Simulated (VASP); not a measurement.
A run of VASP 6.6.1:

INCAR

```
SYSTEM = Li3H2
PREC = Accurate
ENCUT = 750
EDIFF = 1E-7
ISMEAR = 0
SIGMA = 0.2
LREAL = .FALSE.
LASPH = .TRUE.
NELM = 120
ALGO = Normal
ISIF = 3
LWAVE = .FALSE.
LCHARG = .FALSE.
GGA = PE
IBRION = 2
NSW = 36
EDIFFG = -0.08
GGA_COMPAT = .FALSE.
NELMIN = 4
```

Contents of KPOINTS:

```
Automatic mesh
0
G
  5 5 5
  0 0 0
```

Contents of POSCAR:

```
Li3H2
1.0
    2.4786572400      1.4310534300      1.9867558500
   -2.4786572400      1.4310534300      1.9867558500
    0.0000000000     -2.8621068500      1.9867558500
Li H
3 2
Direct
    0.2467715700      0.7532284300      0.0000000000
    0.0000000000      0.2467715700      0.7532284300
    0.7532284300      0.0000000000      0.2467715700
    0.2578843500      0.2578843500      0.2578843500
    0.7421156500      0.7421156500      0.7421156500
```

Potentials or basis: VASP PAW PBE potentials, release 64 (Li_sv, H).

The run is started by

```console
$ cat potpaw_PBE.64/Li_sv/POTCAR potpaw_PBE.64/H/POTCAR > POTCAR
$ mpirun -np 1 vasp_std > vasp.out
```

Hardware: 1 thread of Intel Xeon 8481C, with other jobs on the host.

How long does it take, and how much memory?

It took 100 s on 1 thread of Intel Xeon 8481C, with other jobs on the host, peak memory 0.17 GiB. Counts: scf iterations 134, k points 19, ion steps 15.
